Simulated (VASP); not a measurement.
# Sc3Pd (Pm-3n) in VASP: single point with PBE

Aim: the single point of Sc3Pd with PBE.

Everything below comes from runs of VASP 6.6.1. Logs are shortened: lines on timing, memory, paths and dates and some standing lists are left out, and cuts for length are marked.

## 1. The cell of the first run

It takes space group Pm-3n (No. 223, cubic). Conventional cell: a = 5.258 Å, b = 5.258 Å, c = 5.258 Å, α = 90.00°, β = 90.00°, γ = 90.00°. Within 3.5 Å of Sc (site symmetry -4m2) lie 10 Sc at 2.63 to 3.22 Å and 4 Pd at 2.94 Å. Pd (site symmetry m-3) has 12 Sc at 2.94 Å within 3.9 Å.

## 2. Single point, PBE

The input, INCAR:

```
SYSTEM = Sc3Pd
ALGO     = Normal         ! electronic algorithm
EDIFF    = 1E-6           ! SCF threshold, eV
ENCUT    = 500            ! plane-wave cutoff, eV
GGA      = PE             ! functional
GGA_COMPAT= .FALSE.      
ISIF     = 2              ! what is computed and relaxed
ISMEAR   = -1             ! smearing method
LASPH    = .TRUE.         ! aspherical terms in the spheres
LCHARG   = .FALSE.        ! write CHGCAR
LREAL    = .FALSE.        ! projectors in reciprocal space
LWAVE    = .FALSE.        ! write WAVECAR
NBANDS   = 53             ! bands
NELM     = 120            ! most SCF steps
PREC     = Accurate       ! precision mode
SIGMA    = 0.1            ! smearing width, eV
```

The input, KPOINTS:

```
k-points
0
G
  7 7 7
  0 0 0
```

The input, POSCAR:

```
Sc3Pd
1.0
    5.2580252600      0.0000000000      0.0000000000
    0.0000000000      5.2580252600      0.0000000000
    0.0000000000      0.0000000000      5.2580252600
Sc Pd
6 2
Direct
    0.2500000000      0.0000000000      0.5000000000
    0.5000000000      0.7500000000      0.0000000000
    0.7500000000      0.0000000000      0.5000000000
    0.5000000000      0.2500000000      0.0000000000
    0.0000000000      0.5000000000      0.7500000000
    0.0000000000      0.5000000000      0.2500000000
    0.0000000000      0.0000000000      0.0000000000
    0.5000000000      0.5000000000      0.5000000000
```

Potentials or basis: VASP PAW PBE potentials, release 64 (Sc_sv, Pd).

Started as:

```bash
$ cat potpaw_PBE.64/Sc_sv/POTCAR potpaw_PBE.64/Pd/POTCAR > POTCAR
$ mpirun -np 1 vasp_std > vasp.out
```

OUTCAR:

```text
SYSTEM = Sc3Pd
   EDIFF = 1E-6
   ENCUT = 500
   GGA = PE
   ISIF = 2
   ISMEAR = -1
   LASPH = .TRUE.
   LREAL = .FALSE.
   NELM = 120
   PREC = Accurate

 ion  position               nearest neighbor table
   1  0.250  0.000  0.500-   3 2.63   3 2.63   8 2.94   7 2.94   8 2.94   7 2.94   4 3.22   2 3.22
                             4 3.22   5 3.22   5 3.22   6 3.22   6 3.22   2 3.22
   2  0.500  0.750  0.000-   4 2.63   4 2.63   8 2.94   8 2.94   7 2.94   7 2.94   1 3.22   1 3.22
                             3 3.22   5 3.22   6 3.22   5 3.22   6 3.22   3 3.22
   3  0.750  0.000  0.500-   1 2.63   1 2.63   8 2.94   7 2.94   8 2.94   7 2.94   4 3.22   2 3.22
                             4 3.22   5 3.22   5 3.22   6 3.22   6 3.22   2 3.22
   4  0.500  0.250  0.000-   2 2.63   2 2.63   8 2.94   8 2.94   7 2.94   7 2.94   3 3.22   1 3.22
                             3 3.22   5 3.22   6 3.22   5 3.22   6 3.22   1 3.22
   5  0.000  0.500  0.750-   6 2.63   6 2.63   8 2.94   7 2.94   7 2.94   8 2.94   3 3.22   4 3.22
                             1 3.22   3 3.22   1 3.22   2 3.22   4 3.22   2 3.22
   6  0.000  0.500  0.250-   5 2.63   5 2.63   8 2.94   7 2.94   7 2.94   8 2.94   3 3.22   4 3.22
                             1 3.22   3 3.22   1 3.22   2 3.22   4 3.22   2 3.22
   7  0.000  0.000  0.000-   1 2.94   2 2.94   3 2.94   4 2.94   5 2.94   6 2.94   1 2.94   3 2.94
                             5 2.94   6 2.94   2 2.94   4 2.94
   8  0.500  0.500  0.500-   1 2.94   2 2.94   3 2.94   4 2.94   5 2.94   6 2.94   2 2.94   4 2.94
                             1 2.94   3 2.94   5 2.94   6 2.94

  LATTYP: Found a simple cubic cell.
 ALAT       =     5.2580252600

  Lattice vectors:

 A1 = (   5.2580252600,   0.0000000000,   0.0000000000)
 A2 = (   0.0000000000,   5.2580252600,   0.0000000000)
 A3 = (   0.0000000000,   0.0000000000,   5.2580252600)

Analysis of symmetry for initial positions (statically):
=====================================================================
 Subroutine PRICEL returns:
 Original cell was already a primitive cell.

 Routine SETGRP: Setting up the symmetry group for a
 simple cubic supercell.

 Subroutine GETGRP returns: Found 48 space group operations
 (whereof 24 operations were pure point group operations)
 out of a pool of 48 trial point group operations.

The static configuration has the point symmetry T_h .
 The point group associated with its full space group is O_h .

Analysis of symmetry for dynamics (positions and initial velocities):
=====================================================================
 Subroutine PRICEL returns:
 Original cell was already a primitive cell.

 Routine SETGRP: Setting up the symmetry group for a
 simple cubic supercell.

 Subroutine GETGRP returns: Found 48 space group operations
 (whereof 24 operations were pure point group operations)
 out of a pool of 48 trial point group operations.

The dynamic configuration has the point symmetry T_h .
 The point group associated with its full space group is O_h .

 Subroutine INISYM returns: Found 48 space group operations
 (whereof 24 operations are pure point group operations),
 and found     1 'primitive' translations

----------------------------------------------------------------------------------------

                                     Primitive cell

  volume of cell :     145.3677

  direct lattice vectors                    reciprocal lattice vectors
     5.258025260  0.000000000  0.000000000     0.190185469  0.000000000  0.000000000
     0.000000000  5.258025260  0.000000000     0.000000000  0.190185469  0.000000000
     0.000000000  0.000000000  5.258025260     0.000000000  0.000000000  0.190185469

  length of vectors
     5.258025260  5.258025260  5.258025260     0.190185469  0.190185469  0.190185469

  position of ions in fractional coordinates (direct lattice)
     0.250000000  0.000000000  0.500000000
     0.500000000  0.750000000  0.000000000
     0.750000000  0.000000000  0.500000000
     0.500000000  0.250000000  0.000000000
     0.000000000  0.500000000  0.750000000
     0.000000000  0.500000000  0.250000000
     0.000000000  0.000000000  0.000000000
     0.500000000  0.500000000  0.500000000

  ion indices of the primitive-cell ions
   primitive index   ion index
                 1           1
                 2           2
                 3           3
                 4           4
                 5           5
                 6           6
                 7           7
                 8           8

----------------------------------------------------------------------------------------

 KPOINTS: k-points

Automatic generation of k-mesh.
 Grid dimensions read from file:
 generate k-points for:    7    7    7

 Generating k-lattice:

  Cartesian coordinates                     Fractional coordinates (reciprocal lattice)
     0.027169353  0.000000000  0.000000000     0.142857143  0.000000000  0.000000000
     0.000000000  0.027169353  0.000000000     0.000000000  0.142857143  0.000000000
     0.000000000  0.000000000  0.027169353     0.000000000  0.000000000  0.142857143

  Length of vectors
     0.027169353  0.027169353  0.027169353

  Shift w.r.t. Gamma in fractional coordinates (k-lattice)
     0.000000000  0.000000000  0.000000000

 Subroutine IBZKPT returns following result:
 ===========================================

 Found     20 irreducible k-points:

 Following reciprocal coordinates:
            Coordinates               Weight
  0.000000  0.000000  0.000000      1.000000
  0.142857  0.000000  0.000000      6.000000
  0.285714  0.000000  0.000000      6.000000
  0.428571  0.000000  0.000000      6.000000
  0.142857  0.142857  0.000000     12.000000
  0.285714  0.142857  0.000000     24.000000
[... 12 lines left out ...]
  0.428571  0.428571  0.285714     24.000000
  0.428571  0.428571  0.428571      8.000000
   k-points           NKPTS =     20   k-points in BZ     NKDIM =     20   number of bands    NBANDS=     53
   number of dos      NEDOS =    301   number of ions     NIONS =      8
   total plane-waves  NPLWV =  64000
   dimension x,y,z NGX =    40 NGY =   40 NGZ =   40
   dimension x,y,z NGXF=    80 NGYF=   80 NGZF=   80
   ions per type =               6   2
   NGX,Y,Z   is equivalent  to a cutoff of  12.65, 12.65, 12.65 a.u.
   NGXF,Y,Z  is equivalent  to a cutoff of  25.29, 25.29, 25.29 a.u.
 SYSTEM =  Sc3Pd
   PREC   = accura    normal or accurate (medium, high low for compatibility)
   ISTART =      0    job   : 0-new  1-cont  2-samecut
   ICHARG =      2    charge: 1-file 2-atom 10-const
   ISPIN  =      1    spin polarized calculation?
   LNONCOLLINEAR =      F non collinear calculations
   LSORBIT =      F    spin-orbit coupling
   LASPH  =      T    aspherical Exc in radial PAW
   ENCUT  =  500.0 eV  36.75 Ry    6.06 a.u.   9.59  9.59  9.59*2*pi/ulx,y,z
   NELM   =    120;   NELMIN=  2; NELMDL= -5     # of ELM steps
   EDIFF  = 0.1E-05   stopping-criterion for ELM
   LREAL  =      F    real-space projection
   EDIFFG = 0.1E-04   stopping-criterion for IOM
   NSW    =      0    number of steps for IOM
   IBRION =     -1    ionic relax: 0-MD 1-quasi-New 2-CG
   NFREE  =      0    steps in history (QN), initial steepest desc. (CG)
   ISIF   =      2    stress and relaxation
   ISYM   =      2    0-nonsym 1-usesym 2-fastsym
   POTIM  = 0.5000    time-step for ionic-motion
   TEBEG  =    0.0;   TEEND  =   0.0 temperature during run
   PSTRESS=    0.0 pullay stress
   NELECT =      86.0000    total number of electrons
   NUPDOWN=      -1.0000    fix difference up-down
   EMIN   =  10.00;   EMAX   =-10.00  energy-range for DOS
   EFERMI =   0.00;   METHOD = LEGACY
   ISMEAR =    -1;   SIGMA  =   0.10  broadening in eV -4-tet -1-fermi 0-gaus
   EFERMI_NEDOS =   21; number of points for ismear=-14 and -15
   IALGO  =     38    algorithm
   IMIX   =      4    mixing-type and parameters
     AMIX     =   0.40;   BMIX     =  1.00
     AMIX_MAG =   1.60;   BMIX_MAG =  1.00
  volume/ion in A,a.u.               =      18.17       122.62
  Fermi-wavevector in a.u.,A,eV,Ry     =   1.374311  2.597071 25.697737  1.888730
  Thomas-Fermi vector in A             =   2.499749
   LORBIT       =      0    0 simple, 1 ext, 2 COOP (PROOUT), +10 PAW based schemes
   GGA     = PE    functional components
   LHFCALC =     F    Hartree Fock is set to
   AEXX    =    0.0000 exact exchange contribution
   IVDW    =     0    specifies the selected vdW correction
   LEPSILON=     F    determine dielectric tensor
   LRPA    =     F    only Hartree local field effects (RPA)
 non-spin polarized calculation
  energy-cutoff  :      500.00
  volume of cell :      145.37
 maximum number of plane-waves:      3743
 NGX is ok and might be reduce to    40

 number of electron      86.0000012 magnetization

 Free energy of the ion-electron system (eV)
  ---------------------------------------------------
  ext. energy  EPLUGINS =         0.00000000
  ---------------------------------------------------
  free energy    TOTEN  =       -49.56107163 eV

  energy without entropy =      -49.16130494  energy(sigma->0) =      -49.36118829

 E-fermi :   6.3107     XC(G=0): -11.3601

 val. band max:        6.2943363372   @ k =   0.4286   0.1429   0.0000
 cond. band min:       6.3107730984   @ k =   0.2857   0.1429   0.0000
 fundamental gap:      0.0164367612
 Fermi energy:         6.3107054430

 k-point     1 :       0.0000    0.0000    0.0000
  band No.  band energies     occupation
      1     -42.7703      2.00000
      2     -42.6964      2.00000
      3     -42.6964      2.00000
      4     -42.4983      2.00000
      5     -42.4983      2.00000
      6     -42.4983      2.00000
[... 45 lines left out ...]
     52       8.0550      0.00000
     53       8.0550      0.00000

 k-point     2 :       0.1429    0.0000    0.0000
  band No.  band energies     occupation
      1     -42.7645      2.00000
      2     -42.6991      2.00000
      3     -42.6889      2.00000
      4     -42.5093      2.00000
      5     -42.4983      2.00000
      6     -42.4983      2.00000
[... 1000 lines left out ...]
 k-point    20 :       0.4286    0.4286    0.4286
  band No.  band energies     occupation
      1     -42.6423      2.00000
      2     -42.6327      2.00000
      3     -42.6327      2.00000
      4     -42.5878      2.00000
      5     -42.5878      2.00000
      6     -42.5818      2.00000
[... 45 lines left out ...]
     52       8.4259      0.00000
     53       8.4997      0.00000

------------------------ aborting loop because EDIFF is reached ----------------------------------------

  FORCE on cell =-STRESS in cart. coord.  units (eV):
  Direction    XX          YY          ZZ          XY          YZ          ZX
  --------------------------------------------------------------------------------------
  -------------------------------------------------------------------------------------
  Total       11.8980459     11.8980459     11.8980459      0.0000000      0.0000000     -0.0000000
  in kB      131.1348780    131.1348780    131.1348780      0.0000000      0.0000000     -0.0000000
  external PRESSURE =     131.1348780 kB  Pullay stress =       0.0000000 kB

 VOLUME and BASIS-vectors are now :
 -----------------------------------------------------------------------------
  energy-cutoff  :      500.00
  volume of cell :      145.37
      direct lattice vectors                 reciprocal lattice vectors
     5.258025260  0.000000000  0.000000000     0.190185469  0.000000000  0.000000000
     0.000000000  5.258025260  0.000000000     0.000000000  0.190185469  0.000000000
     0.000000000  0.000000000  5.258025260     0.000000000  0.000000000  0.190185469

 POSITION                                       TOTAL-FORCE (eV/Angst)
 -----------------------------------------------------------------------------------
      1.31451      0.00000      2.62901        -0.000000     -0.000000     -0.000000
      2.62901      3.94352      0.00000         0.000000     -0.000000      0.000000
      3.94352      0.00000      2.62901         0.000000      0.000000      0.000000
      2.62901      1.31451      0.00000        -0.000000      0.000000     -0.000000
      0.00000      2.62901      3.94352         0.000000      0.000000     -0.000000
      0.00000      2.62901      1.31451        -0.000000     -0.000000     -0.000000
      0.00000      0.00000      0.00000        -0.000000     -0.000000     -0.000000
      2.62901      2.62901      2.62901        -0.000000     -0.000000     -0.000000
 -----------------------------------------------------------------------------------
    total drift:                               -0.000000     -0.000000      0.000000

  FREE ENERGIE OF THE ION-ELECTRON SYSTEM (eV)
  ---------------------------------------------------
  free  energy   TOTEN  =       -49.5610716256 eV

  energy  without entropy=      -49.1613049448  energy(sigma->0) =      -49.36118829
```

Run time: 3.2 min. Hardware: 1 thread of Intel Xeon 8481C, shared host; peak memory 0.3 GiB.

Results:

```
Free energy            : -49.5611 eV
Pressure               : 13.1 GPa
Band gap on the k mesh : zero (bands 43 and 44 overlap by 0.72 eV)
```

Levels at points of the mesh, in eV from the Fermi level:
| k point | band 41 | band 42 | band 43 | band 44 | band 45 | band 46 |
| --- | --- | --- | --- | --- | --- | --- |
| (0.00, 0.00, 0.00) | -0.48 | -0.48 | -0.38 | -0.38 | -0.38 | -0.19 |

Caveat: the cell stands under pressure.
